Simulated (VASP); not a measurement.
# SiC (P6_3mc) in VASP: notebook

Runs on SiC. Level: LDA. Tasks: single point, relaxation of cell and atoms.

Everything below comes from runs of VASP 6.6.1. Logs are shortened: lines on timing, memory, paths and dates and some standing lists are left out, and cuts for length are marked.

**1. The cell of the first run**

It takes space group P6_3mc (No. 186, hexagonal). The conventional cell has a = 3.056 Å, b = 3.056 Å, c = 5.016 Å, α = 90.00°, β = 90.00°, γ = 120.00°. Si (site symmetry 3m) has 4 C at 1.87 to 1.89 Å within 2.5 Å. C (site symmetry 3m) has 4 Si at 1.87 to 1.89 Å within 2.5 Å.

**2. Single point, LDA**

INCAR

```
SYSTEM = SiC
  PREC = Accurate
  ENCUT = 600
  EDIFF = 1E-6
  ISMEAR = 0
  SIGMA = 0.01
  LREAL = .FALSE.
  LASPH = .TRUE.
  NELM = 120
  ALGO = Normal
  ISIF = 2
  LWAVE = .FALSE.
  LCHARG = .FALSE.
  GGA = CA
  NBANDS = 16
  GGA_COMPAT = .FALSE.
```

KPOINTS

```
regular mesh
0
G
  12 12 6
  0 0 0
```

POSCAR

```
SiC
1.0
    3.0564140023      0.0000000000      0.0000000000
   -1.5282070012      2.6469321705      0.0000000000
    0.0000000000      0.0000000000      5.0158792924
Si C
2 2
Direct
    0.3333333333      0.6666666667      0.0045902609
    0.6666666667      0.3333333333      0.5045902609
    0.3333333333      0.6666666667      0.3804097391
    0.6666666667      0.3333333333      0.8804097391
```

Potentials or basis: VASP PAW LDA potentials, release 64 (Si, C).

Run with:

```bash
$ cat potpaw_LDA.64/Si/POTCAR potpaw_LDA.64/C/POTCAR > POTCAR
$ mpirun -np 1 vasp_std > vasp.out
```

OUTCAR:

```text
SYSTEM = SiC
   PREC = Accurate
   ENCUT = 600
   EDIFF = 1E-6
   ISMEAR = 0
   LREAL = .FALSE.
   LASPH = .TRUE.
   NELM = 120
   ISIF = 2
   GGA = CA

 ion  position               nearest neighbor table
   1  0.333  0.667  0.005-   4 1.87   4 1.87   4 1.87   3 1.89   2 3.07   2 3.07   2 3.07   2 3.07
                             2 3.07   2 3.07
   2  0.667  0.333  0.505-   3 1.87   3 1.87   3 1.87   4 1.89   1 3.07   1 3.07   1 3.07   1 3.07
                             1 3.07   1 3.07
   3  0.333  0.667  0.380-   2 1.87   2 1.87   2 1.87   1 1.89
   4  0.667  0.333  0.880-   1 1.87   1 1.87   1 1.87   2 1.89

  LATTYP: Found a hexagonal cell.
 ALAT       =     3.0564140023
 C/A-ratio  =     1.6410994350

  Lattice vectors:

 A1 = (   3.0564140023,   0.0000000000,   0.0000000000)
 A2 = (  -1.5282070012,   2.6469321705,   0.0000000000)
 A3 = (   0.0000000000,   0.0000000000,   5.0158792924)

Analysis of symmetry for initial positions (statically):
=====================================================================
 Subroutine PRICEL returns:
 Original cell was already a primitive cell.

 Routine SETGRP: Setting up the symmetry group for a
 hexagonal supercell.

 Subroutine GETGRP returns: Found 12 space group operations
 (whereof  6 operations were pure point group operations)
 out of a pool of 24 trial point group operations.

The static configuration has the point symmetry C_3v.
 The point group associated with its full space group is C_6v.

Analysis of symmetry for dynamics (positions and initial velocities):
=====================================================================
 Subroutine PRICEL returns:
 Original cell was already a primitive cell.

 Routine SETGRP: Setting up the symmetry group for a
 hexagonal supercell.

 Subroutine GETGRP returns: Found 12 space group operations
 (whereof  6 operations were pure point group operations)
 out of a pool of 24 trial point group operations.

The dynamic configuration has the point symmetry C_3v.
 The point group associated with its full space group is C_6v.

 Subroutine INISYM returns: Found 12 space group operations
 (whereof  6 operations are pure point group operations),
 and found     1 'primitive' translations

----------------------------------------------------------------------------------------

                                     Primitive cell

  volume of cell :      40.5791

  direct lattice vectors                    reciprocal lattice vectors
     3.056414002  0.000000000  0.000000000     0.327180807  0.188897927  0.000000000
    -1.528207001  2.646932170  0.000000000     0.000000000  0.377795854  0.000000000
     0.000000000  0.000000000  5.015879292     0.000000000  0.000000000  0.199366839
[... 89 lines left out ...]
   LREAL  =      F    real-space projection
   EDIFFG = 0.1E-04   stopping-criterion for IOM
   NSW    =      0    number of steps for IOM
   IBRION =     -1    ionic relax: 0-MD 1-quasi-New 2-CG
   NFREE  =      0    steps in history (QN), initial steepest desc. (CG)
   ISIF   =      2    stress and relaxation
   ISYM   =      2    0-nonsym 1-usesym 2-fastsym
   POTIM  = 0.5000    time-step for ionic-motion
   TEBEG  =    0.0;   TEEND  =   0.0 temperature during run
   PSTRESS=    0.0 pullay stress
   NELECT =      16.0000    total number of electrons
   NUPDOWN=      -1.0000    fix difference up-down
   EMIN   =  10.00;   EMAX   =-10.00  energy-range for DOS
   EFERMI =   0.00;   METHOD = LEGACY
   ISMEAR =     0;   SIGMA  =   0.01  broadening in eV -4-tet -1-fermi 0-gaus
   EFERMI_NEDOS =   21; number of points for ismear=-14 and -15
   IALGO  =     38    algorithm
   IMIX   =      4    mixing-type and parameters
     AMIX     =   0.40;   BMIX     =  1.00
     AMIX_MAG =   1.60;   BMIX_MAG =  1.00
  volume/ion in A,a.u.               =      10.14        68.46
  Fermi-wavevector in a.u.,A,eV,Ry     =   1.200459  2.268539 19.607393  1.441103
  Thomas-Fermi vector in A             =   2.336295
   LORBIT       =      0    0 simple, 1 ext, 2 COOP (PROOUT), +10 PAW based schemes
   GGA     = CA    functional components
   LHFCALC =     F    Hartree Fock is set to
   AEXX    =    0.0000 exact exchange contribution
   IVDW    =     0    specifies the selected vdW correction
   LEPSILON=     F    determine dielectric tensor
   LRPA    =     F    only Hartree local field effects (RPA)
 non-spin polarized calculation
 Gauss-broadening in eV      SIGMA  =   0.01
  energy-cutoff  :      600.00
  volume of cell :       40.58
 maximum number of plane-waves:      1377
   NGX = 13   NGY = 13   NGZ = 21

 number of electron      15.9999998 magnetization

 Free energy of the ion-electron system (eV)
  ---------------------------------------------------
  ext. energy  EPLUGINS =         0.00000000
  ---------------------------------------------------
  free energy    TOTEN  =       -33.28017478 eV

  energy without entropy =      -33.28017478  energy(sigma->0) =      -33.28017478

 E-fermi :   8.5258     XC(G=0): -11.6327

 val. band max:        8.4337129463   @ k =   0.0000   0.0000   0.0000
 cond. band min:      10.5500840655   @ k =   0.3333   0.3333   0.0000
 fundamental gap:      2.1163711192
 Fermi energy:         8.5257674571

 k-point     1 :       0.0000    0.0000    0.0000
  band No.  band energies     occupation
      1      -7.1990      2.00000
      2      -3.5092      2.00000
      3      -0.3939      2.00000
      4       7.1085      2.00000
      5       7.1085      2.00000
      6       8.3195      2.00000
[... 433 lines left out ...]
      3       1.0615      2.00000
      4       2.6969      2.00000
      5       3.6561      2.00000
      6       5.5472      2.00000
[... 8 lines left out ...]
     15      19.8015      0.00000
     16      20.5066      0.00000

 [... further k-points ...]
[... 5 lines left out ...]
  --------------------------------------------------------------------------------------
  -------------------------------------------------------------------------------------
  Total        0.0562240      0.0562240      0.0638125     -0.0000000      0.0000000      0.0000000
  in kB        2.2198834      2.2198834      2.5194998     -0.0000000      0.0000000      0.0000000
  external PRESSURE =       2.3197555 kB  Pullay stress =       0.0000000 kB

 VOLUME and BASIS-vectors are now :
 -----------------------------------------------------------------------------
  energy-cutoff  :      600.00
  volume of cell :       40.58
      direct lattice vectors                 reciprocal lattice vectors
     3.056414002  0.000000000  0.000000000     0.327180807  0.188897927  0.000000000
    -1.528207001  2.646932170  0.000000000     0.000000000  0.377795854  0.000000000
     0.000000000  0.000000000  5.015879292     0.000000000  0.000000000  0.199366839

 POSITION                                       TOTAL-FORCE (eV/Angst)
 -----------------------------------------------------------------------------------
     -0.00000      1.76462      0.02302        -0.000000      0.000000      0.001106
      1.52821      0.88231      2.53096         0.000000     -0.000000      0.001106
     -0.00000      1.76462      1.90809         0.000000      0.000000     -0.001106
      1.52821      0.88231      4.41603        -0.000000      0.000000     -0.001106
 -----------------------------------------------------------------------------------
    total drift:                               -0.000000      0.000000     -0.000118

  FREE ENERGIE OF THE ION-ELECTRON SYSTEM (eV)
  ---------------------------------------------------
  free  energy   TOTEN  =       -33.2801747777 eV

  energy  without entropy=      -33.2801747777  energy(sigma->0) =      -33.28017478
```

OSZICAR:

```text
N       E                     dE             d eps       ncg     rms          rms(c)
DAV:   1     0.272316046100E+02    0.27232E+02   -0.77560E+03  2432   0.100E+03
DAV:   2    -0.346980030309E+02   -0.61930E+02   -0.55963E+02  3456   0.168E+02
DAV:   3    -0.374621119396E+02   -0.27641E+01   -0.27520E+01  3144   0.328E+01
DAV:   4    -0.374841703664E+02   -0.22058E-01   -0.22054E-01  3016   0.364E+00
DAV:   5    -0.374843981202E+02   -0.22775E-03   -0.22775E-03  3104   0.348E-01    0.131E+01
DAV:   6    -0.334378099245E+02    0.40466E+01   -0.71881E+00  3096   0.165E+01    0.604E+00
DAV:   7    -0.333262234548E+02    0.11159E+00   -0.12310E+00  3464   0.649E+00    0.248E+00
DAV:   8    -0.332859568311E+02    0.40267E-01   -0.64770E-02  2784   0.154E+00    0.714E-01
DAV:   9    -0.332801037134E+02    0.58531E-02   -0.82577E-03  3136   0.624E-01    0.111E-01
DAV:  10    -0.332801696509E+02   -0.65938E-04   -0.59919E-04  2920   0.151E-01    0.614E-02
DAV:  11    -0.332801755275E+02   -0.58765E-05   -0.19473E-05  3280   0.326E-02    0.172E-02
DAV:  12    -0.332801747777E+02    0.74973E-06   -0.54521E-06  2952   0.143E-02
   1 F= -.33280175E+02 E0= -.33280175E+02  d E =-.205827E-41
```

stdout:

```text
POSCAR found type information on POSCAR SiC
 POSCAR found :  2 types and       4 ions
 scaLAPACK will be used
 LDA part: xc-table for (Slater(with rela. corr.)+CA(PZ))
 , standard interpolation
 POSCAR, INCAR and KPOINTS ok, starting setup
 FFT: planning ... GRIDC
 FFT: planning ... GRID_SOFT
 FFT: planning ... GRID
 WAVECAR not read
 entering main loop
```

Run time: 34 s. Hardware: 1 thread of Intel Xeon 8481C, shared host; peak memory 0.17 GiB.

What came out:

```yaml
Free_energy: -33.2802 eV
Pressure: 0.2 GPa
Band_gap_on_the_k_mesh: 2.12 eV (least direct gap 3.91 eV)
```

**3. Relaxation of cell and atoms, LDA**

This run uses another cell than the first one, of 10.34 Å³/atom.

INCAR

```
  PREC = Accurate
  ENCUT = 600
  EDIFF = 1E-7
  ISMEAR = 0
  SIGMA = 0.1
  LREAL = False
  LASPH = True
  NELM = 120
  ALGO = Normal
  ISIF = 3
  LWAVE = False
  LCHARG = False
  GGA = CA
  IBRION = 2
  NSW = 100
  EDIFFG = -0.05
  GGA_COMPAT = False
  NELMIN = 4
```

KPOINTS

```
Automatic mesh
0
Gamma
  9 9 4
```

POSCAR

```
SiC
1.0
    3.0760000000      0.0000000000      0.0000000000
   -1.5380000000      2.6638941420      0.0000000000
    0.0000000000      0.0000000000      5.0480000000
Si C
2 2
Direct
    0.3333333333      0.6666666667      0.0000000000
    0.6666666667      0.3333333333      0.5000000000
    0.3333333333      0.6666666667      0.3850000000
    0.6666666667      0.3333333333      0.8850000000
```

Potentials or basis: VASP PAW LDA potentials, release 64 (Si, C).

Run with:

```bash
$ cat potpaw_LDA.64/Si/POTCAR potpaw_LDA.64/C/POTCAR > POTCAR
$ mpirun -np 1 vasp_std > vasp.out
```

Run time: 1.7 min. Hardware: 1 thread of Intel Xeon 8481C, shared host; peak memory 0.16 GiB.

Results (log left out):

```
Free energy                           : -33.2812 eV
Relaxed volume                        : 10.15 Å³/atom
Relaxed cell                          : a = 3.055 Å, b = 3.055 Å, c = 5.021 Å, α = 90.00°, β = 90.00°, γ = 120.00°
Space group after relaxing (to 0.1 Å) : P6_3mc (No. 186)
Energy gained by relaxing             : 11.1 meV/atom
Ionic steps                           : 5
Pressure after relaxing               : 0.2 GPa
Largest force after relaxing          : 0.013 eV/Å
Band gap on the k mesh                : 2.10 eV (least direct gap 3.95 eV)
```

Forces on the atoms (eV/Å):
```
Si   0.000  0.000 -0.013
Si   0.000  0.000 -0.013
C    0.000  0.000  0.013
C    0.000  0.000  0.013
```

Stress tensor (GPa, compression positive):
```
 0.35  0.00  0.00
 0.00  0.35  0.00
 0.00  0.00 -0.19
```

Step by step:
| step | energy change (eV) | largest force (eV/Å) | pressure (GPa) | volume (Å³) |
| --- | --- | --- | --- | --- |
| 1 | 0.0000 | 0.7330 | -3.74 | 41.36 |
| 2 | -0.0072 | 0.6674 | 4.26 | 39.93 |
| 3 | -0.0418 | 0.0782 | 0.20 | 40.58 |
| 4 | -0.0418 | 0.0625 | 0.29 | 40.57 |
| 5 | -0.0444 | 0.0131 | 0.17 | 40.59 |

Final structure:
```
Si C
1.0
     3.05549    0.00000    0.00000
    -1.52774    2.64613    0.00000
     0.00000    0.00000    5.02052
Si C
2 2
Direct
  0.33333 0.66667 0.00473
  0.66667 0.33333 0.50473
  0.33333 0.66667 0.38027
  0.66667 0.33333 0.88027
```

Levels at points of the mesh, in eV from the valence-band top:
```csv
k point,band 5,band 6,band 7,band 8,band 9,band 10,band 11,band 12
"(0.00, 0.00, 0.00)",-1.32,-0.13,0.00,0.00,4.94,6.39,6.67,6.67
"(0.00, 0.00, 0.50)",-0.71,-0.71,-0.71,-0.71,6.01,6.01,7.35,7.35
```

**4. Single point, LDA**

INCAR

```
PREC = Accurate
ENCUT = 600
EDIFF = 1E-6
ISMEAR = 0
SIGMA = 0.1
LREAL = False
LASPH = True
NELM = 120
ALGO = Normal
ISIF = 2
LWAVE = False
LCHARG = False
GGA = CA
NBANDS = 16
GGA_COMPAT = False
```

KPOINTS

```
regular mesh
0
Gamma
  9 9 4
```

POSCAR

```
SiC
1.0
    3.0567655248      0.0000000000      0.0000000000
   -1.5283827624      2.6472365979      0.0000000000
    0.0000000000      0.0000000000      5.0152012568
Si C
2 2
Direct
    0.3333333333      0.6666666667      0.0045614748
    0.6666666667      0.3333333333      0.5045614748
    0.3333333333      0.6666666667      0.3804385252
    0.6666666667      0.3333333333      0.8804385252
```

Potentials or basis: VASP PAW LDA potentials, release 64 (Si, C).

Run with:

```bash
$ cat potpaw_LDA.64/Si/POTCAR potpaw_LDA.64/C/POTCAR > POTCAR
$ mpirun -np 1 vasp_std > vasp.out
```

OUTCAR:

```text
PREC = Accurate
   ENCUT = 600
   EDIFF = 1E-6
   ISMEAR = 0
   LREAL = False
   LASPH = True
   NELM = 120
   ISIF = 2
   GGA = CA

 ion  position               nearest neighbor table
   1  0.333  0.667  0.005-   4 1.87   4 1.87   4 1.87   3 1.89   2 3.07   2 3.07   2 3.07   2 3.07
                             2 3.07   2 3.07
   2  0.667  0.333  0.505-   3 1.87   3 1.87   3 1.87   4 1.89   1 3.07   1 3.07   1 3.07   1 3.07
                             1 3.07   1 3.07
   3  0.333  0.667  0.380-   2 1.87   2 1.87   2 1.87   1 1.89
   4  0.667  0.333  0.880-   1 1.87   1 1.87   1 1.87   2 1.89

  LATTYP: Found a hexagonal cell.
 ALAT       =     3.0567655248
 C/A-ratio  =     1.6406888968

  Lattice vectors:

 A1 = (   3.0567655248,   0.0000000000,   0.0000000000)
 A2 = (  -1.5283827624,   2.6472365979,   0.0000000000)
 A3 = (   0.0000000000,   0.0000000000,   5.0152012568)

Analysis of symmetry for initial positions (statically):
=====================================================================
 Subroutine PRICEL returns:
 Original cell was already a primitive cell.

 Routine SETGRP: Setting up the symmetry group for a
 hexagonal supercell.

[... 168 lines left out ...]
  free energy    TOTEN  =       -33.28028604 eV

  energy without entropy =      -33.28028604  energy(sigma->0) =      -33.28028604

 E-fermi :   8.8705     XC(G=0): -11.6322

 val. band max:        8.4315891356   @ k =   0.0000   0.0000   0.0000
 cond. band min:      10.5510542704   @ k =   0.3333   0.3333   0.0000
 fundamental gap:      2.1194651348
 Fermi energy:         8.8705054127

 k-point     1 :       0.0000    0.0000    0.0000
  band No.  band energies     occupation
      1      -7.1994      2.00000
      2      -3.5082      2.00000
      3      -0.3931      2.00000
      4       7.1054      2.00000
      5       7.1054      2.00000
      6       8.3210      2.00000
[... 433 lines left out ...]
      3       1.2598      2.00000
      4       1.2598      2.00000
      5       1.8340      2.00000
      6       3.8248      2.00000
[... 8 lines left out ...]
     15      20.4306      0.00000
     16      21.0759      0.00000

 [... further k-points ...]
[... 5 lines left out ...]
  --------------------------------------------------------------------------------------
  -------------------------------------------------------------------------------------
  Total        0.0431221      0.0431221      0.0734775      0.0000000     -0.0000000      0.0000000
  in kB        1.7024234      1.7024234      2.9008280      0.0000000     -0.0000000      0.0000000
  external PRESSURE =       2.1018916 kB  Pullay stress =       0.0000000 kB

 VOLUME and BASIS-vectors are now :
 -----------------------------------------------------------------------------
  energy-cutoff  :      600.00
  volume of cell :       40.58
      direct lattice vectors                 reciprocal lattice vectors
     3.056765525  0.000000000  0.000000000     0.327143182  0.188876204  0.000000000
    -1.528382762  2.647236598  0.000000000     0.000000000  0.377752408  0.000000000
     0.000000000  0.000000000  5.015201257     0.000000000  0.000000000  0.199393793

 POSITION                                       TOTAL-FORCE (eV/Angst)
 -----------------------------------------------------------------------------------
     -0.00000      1.76482      0.02288        -0.000000      0.000000      0.002207
      1.52838      0.88241      2.53048         0.000000     -0.000000      0.002207
     -0.00000      1.76482      1.90798        -0.000000      0.000000     -0.002207
      1.52838      0.88241      4.41558         0.000000      0.000000     -0.002207
 -----------------------------------------------------------------------------------
    total drift:                               -0.000000      0.000000     -0.000118

  FREE ENERGIE OF THE ION-ELECTRON SYSTEM (eV)
  ---------------------------------------------------
  free  energy   TOTEN  =       -33.2802860402 eV

  energy  without entropy=      -33.2802860402  energy(sigma->0) =      -33.28028604
```

stdout:

```text
POSCAR found type information on POSCAR SiC
 POSCAR found :  2 types and       4 ions
 scaLAPACK will be used
 LDA part: xc-table for (Slater(with rela. corr.)+CA(PZ))
 , standard interpolation
 POSCAR, INCAR and KPOINTS ok, starting setup
 FFT: planning ... GRIDC
 FFT: planning ... GRID_SOFT
 FFT: planning ... GRID
 WAVECAR not read
 entering main loop
```

It took 24 s on 1 thread of Intel Xeon (Emerald Rapids), shared host; peak memory 0.15 GiB.

What came out:

```
Free energy            : -33.2803 eV
Pressure               : 0.2 GPa
Band gap on the k mesh : 2.12 eV (least direct gap 3.94 eV)
```

Forces in eV/Å, atoms in the order of the input:
```
Si   0.000  0.000  0.002
Si   0.000  0.000  0.002
C    0.000  0.000 -0.002
C    0.000  0.000 -0.002
```

Levels at points of the mesh, in eV from the valence-band top:
```
           k point  band 5  band 6  band 7  band 8  band 9  band 10  band 11  band 12
(0.00, 0.00, 0.00)   -1.33   -0.11    0.00    0.00    4.92     6.43     6.67     6.67
(0.00, 0.00, 0.50)   -0.72   -0.72   -0.72   -0.72    5.99     5.99     7.35     7.35
```

**5. Relaxation of cell and atoms, LDA**

INCAR

```
SYSTEM = SiC
  ALGO = Normal
  EDIFF = 1E-7
  EDIFFG = -0.001
  ENCUT = 600
  GGA_COMPAT = .False.
  IBRION = 2
  ISIF = 3
  ISMEAR = 0
  LASPH = .True.
  LCHARG = .False.
  LREAL = .False.
  LWAVE = .False.
  NELM = 120
  NELMIN = 4
  NSW = 80
  PREC = Accurate
  SIGMA = 0.01
```

KPOINTS

```
k-points
0
Gamma
  12 12 6
  0 0 0
```

POSCAR

```
SiC
1.0
    3.0563260430      0.0000000000      0.0000000000
   -1.5281630215      2.6468559955      0.0000000000
    0.0000000000      0.0000000000      5.0163143403
Si C
2 2
Direct
    0.3333333333      0.6666666667      0.0046006348
    0.6666666667      0.3333333333      0.5046006348
    0.3333333333      0.6666666667      0.3803993652
    0.6666666667      0.3333333333      0.8803993652
```

Run with:

```bash
$ cat potpaw_LDA.64/Si/POTCAR potpaw_LDA.64/C/POTCAR > POTCAR
$ mpirun -np 1 vasp_std > vasp.out
```

It took 64 s on 1 thread of Intel Xeon 8481C, shared host; peak memory 0.16 GiB.

The run converged. Its results:

| Item | Value |
| --- | --- |
| Free energy | -33.2802 eV |
| Relaxed volume | 10.16 Å³/atom |
| Relaxed cell | a = 3.057 Å, b = 3.057 Å, c = 5.018 Å, α = 90.00°, β = 90.00°, γ = 120.00° |
| Space group after relaxing (to 0.1 Å) | P6_3mc (No. 186) |
| Energy gained by relaxing | 0.0 meV/atom |
| Ionic steps | 3 |
| Pressure after relaxing | 0.0 GPa |
| Band gap on the k mesh | 2.12 eV (least direct gap 3.91 eV) |

Final structure:
```
CELL_PARAMETERS angstrom
3.05745 0.00000 0.00000
-1.52872 2.64783 0.00000
0.00000 0.00000 5.01795
ATOMIC_POSITIONS crystal
Si 0.33333 0.66667 0.00460
Si 0.66667 0.33333 0.50460
C 0.33333 0.66667 0.38040
C 0.66667 0.33333 0.88040
```

Levels at points of the mesh, in eV from the valence-band top:
| k point | band 6 | band 7 | band 8 | band 9 | band 10 | band 11 |
| --- | --- | --- | --- | --- | --- | --- |
| (0.00, 0.00, 0.00) | -0.12 | 0.00 | 0.00 | 4.92 | 6.41 | 6.66 |
| (0.50, 0.00, 0.00) | -3.37 | -3.36 | -1.20 | 2.71 | 4.16 | 6.95 |
| (0.00, 0.00, 0.50) | -0.72 | -0.72 | -0.72 | 5.99 | 5.99 | 7.34 |
| (0.50, 0.00, 0.50) | -2.47 | -2.35 | -2.35 | 3.25 | 3.25 | 5.23 |

A k mesh can miss the band edges.

(Continued in part 2 of 2.)
